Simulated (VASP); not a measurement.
Input of a VASP 6.6.1 run:

INCAR

```
SYSTEM = MgO
  PREC = Accurate
  ENCUT = 600
  EDIFF = 1E-8
  ISMEAR = 0
  SIGMA = 0.01
  LREAL = .FALSE.
  LASPH = .TRUE.
  NELM = 120
  ALGO = Normal
  ISIF = 2
  LWAVE = .FALSE.
  LCHARG = .TRUE.
  GGA = PE
  IBRION = 8
  NSW = 1
  LEPSILON = .TRUE.
  GGA_COMPAT = .FALSE.
```

File KPOINTS:

```
Automatic mesh
0
G
  12 12 12
  0 0 0
```

Contents of POSCAR:

```
MgO
1.0
    0.0000000000      2.1085000000      2.1085000000
    2.1085000000      0.0000000000      2.1085000000
    2.1085000000      2.1085000000      0.0000000000
Mg O
1 1
Direct
    0.0000000000      0.0000000000      0.0000000000
    0.5000000000      0.5000000000      0.5000000000
```

Potentials or basis: VASP PAW PBE potentials, release 64 (Mg, O).

The run is started by

```console
$ cat potpaw_PBE.64/Mg/POTCAR potpaw_PBE.64/O/POTCAR > POTCAR
$ mpirun -np 1 vasp_std > vasp.out
```

Q: Predict the electronic dielectric tensor (diagonal).

A: 3.14.

Q: Predict the Born charges (mean of the diagonal).

A: Mg +1.97; O -1.97 e.

Q: Predict the highest phonon frequency at Γ, LO-TO splitting left out.

A: 392 cm⁻¹.

Phonon frequencies in cm⁻¹ (negative: imaginary):
| q point | frequencies |
| --- | --- |
| (0.000, 0.000, 0.000) | 0 0 0 392 392 392 |

Caveat: the cell stands under pressure or tension, which shifts response properties.

Run time: the PBE phonon run behind this needed 4 min of wall time on one MPI rank of Intel Xeon 8481C. The host was shared with other jobs, which can slow a run.
